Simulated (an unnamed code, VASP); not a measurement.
## Two plane-wave programs on CdO

```
Cd O
1.0
     0.00000    2.34780    2.34780
     2.34780    0.00000    2.34780
     2.34780    2.34780    0.00000
Cd O
1 1
Cartesian
  0.0000 0.0000 0.0000
  2.3478 2.3478 2.3478
```

Alike in both runs: task single point; functional r2SCAN; k mesh 7 × 7 × 7; occupations fermi-dirac, width 0.1 eV; no spin polarisation.

```csv
,VASP,unnamed code
version,VASP 6.6.1,unnamed code
potentials or method,"VASP PAW PBE potentials, release 64 (Cd, O)","PAW, plane waves, scalar-relativistic"
plane-wave cutoff (eV),660,500
valence electrons in the cell,18,26
```

VASP gave:

* pressure (GPa): 2.6

What did the unnamed code give for the same quantities?

Pressure (GPa): 1.1.

VASP's potentials were made for PBE, not for r2SCAN. VASP's potentials hold 18 valence electrons a cell and the unnamed code's 26, so a difference there can come from the potentials and not from the codes.

Run times:

|  | VASP | unnamed code |
| --- | --- | --- |
| wall time | not given | 1.5 s |
| run on | 1 core | 2 threads |
| processor | Intel Xeon 8259CL | Arm Neoverse V2 |
| launch command | `mpirun -np 1 vasp_std > vasp.out` | `dft run input.yaml --threads 2 --pin off --max-ram 5120MiB --backend cpu --events-out ev --progress --plain --runs-dir out` |

Each run was timed once on a shared host, so it is rough. A run may also have computed things that aren't shown. The unnamed code was a development build. These times show the scale of the cost.
